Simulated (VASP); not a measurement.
Set up this calculation in VASP 6.6.1, as the native input.

- Task: single point
- Functional: LDA
- Potentials or basis: VASP PAW LDA potentials, release 64 (Se, In_d)
- Cutoff: 400 eV
- k mesh: 12 × 12 × 1
- Occupations: gaussian, width 0.04 eV
- Spin: no spin polarisation
- Dipole correction: yes
- Further INCAR settings: ALGO = Normal; EDIFF = 1e-06; NBANDS = 27; NELMDL = -8

The structure of InSe (l.a) lies in POSCAR:

```
InSe
1.0
    3.9658943114      0.0000000000      0.0000000000
   -1.9829471557      3.4345652224      0.0000000000
    0.0000000000      0.0000000000     30.1100000000
Se In
2 2
Direct
    0.6666666667      0.3333333333      0.2539232488
    0.6666666667      0.3333333333      0.4292646358
    0.3333333333      0.6666666667      0.2960175797
    0.3333333333      0.6666666667      0.3870206534
```

One way to write it, as run:

INCAR

```
SYSTEM = InSe
PREC     = Accurate       ! precision mode
ENCUT    = 400            ! plane-wave cutoff, eV
EDIFF    = 1E-6           ! SCF threshold, eV
ISMEAR   = 0              ! smearing method
SIGMA    = 0.04           ! smearing width, eV
LREAL    = .FALSE.        ! projectors in reciprocal space
LASPH    = .TRUE.         ! aspherical terms in the spheres
NELM     = 120            ! most SCF steps
ALGO     = Normal         ! electronic algorithm
ISIF     = 2              ! what is computed and relaxed
LWAVE    = .FALSE.        ! write WAVECAR
LCHARG   = .FALSE.        ! write CHGCAR
LDIPOL   = .TRUE.       
IDIPOL   = 3            
DIPOL    = 0.5 0.5 0.342
GGA      = CA             ! functional
NBANDS   = 27             ! bands
GGA_COMPAT= .FALSE.      
NELMDL   = -8
```

KPOINTS

```
Automatic mesh
0
G
  12 12 1
  0 0 0
```

Potentials or basis: VASP PAW LDA potentials, release 64 (Se, In_d).

Launch:

```sh
$ cat potpaw_LDA.64/Se/POTCAR potpaw_LDA.64/In_d/POTCAR > POTCAR
$ mpirun -np 1 vasp_std > vasp.out
```

Results of the run:

```yaml
Largest_force: 0.030 eV/Å
Band_gap_on_the_k_mesh: 1.62 eV, indirect (least direct gap 1.72 eV)
```

Caveat: spin-orbit coupling is left out, which moves the levels of the heavy elements.

Wall time 9.9 min on 1 thread of AMD EPYC 7R13, on a shared host, peak memory 0.34 GiB.
